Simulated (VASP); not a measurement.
Here is a VASP 6.6.1 calculation.

Contents of INCAR:

```
SYSTEM = SiF
PREC     = Accurate       ! precision mode
ENCUT    = 600            ! plane-wave cutoff, eV
EDIFF    = 1E-6           ! SCF threshold, eV
ISMEAR   = 0              ! smearing method
SIGMA    = 0.1            ! smearing width, eV
LREAL    = .False.        ! projectors in reciprocal space
LASPH    = .True.         ! aspherical terms in the spheres
NELM     = 120            ! most SCF steps
ALGO     = Normal         ! electronic algorithm
ISIF     = 2              ! what is computed and relaxed
LWAVE    = .False.        ! write WAVECAR
LCHARG   = .True.         ! write CHGCAR
GGA      = PE             ! functional
LELF     = .True.         ! ELF
LVHAR    = .True.       
NBANDS   = 12             ! bands
GGA_COMPAT= .False.
```

File KPOINTS:

```
Automatic mesh
0
Gamma
  20 20 20
  0 0 0
```

POSCAR

```
SiF
1.0
    0.0000000000      2.5176875175      2.5176875175
    2.5176875175      0.0000000000      2.5176875175
    2.5176875175      2.5176875175      0.0000000000
Si F
1 1
Direct
    0.5000000000      0.5000000000      0.5000000000
    0.0000000000      0.0000000000      0.0000000000
```

Potentials or basis: VASP PAW PBE potentials, release 64 (Si, F).

Run with:

```console
$ cat potpaw_PBE.64/Si/POTCAR potpaw_PBE.64/F/POTCAR > POTCAR
$ mpirun -np 1 vasp_std > vasp.out
```

(1) Predict the band gap on the k mesh.

(2) Predict the pressure.

## Answers

(1) zero (an odd number of electrons rules out a gap without spin polarisation).

(2) -0.2 GPa.

Caveat: an odd number of electrons without spin polarisation forces a metal; a magnetic or distorted state may lie lower.

Run time: the PBE single point behind this (2 atoms in its input) needed 62 s of wall time on one MPI rank of Intel Xeon 8481C. The host was shared, so the time is rough.
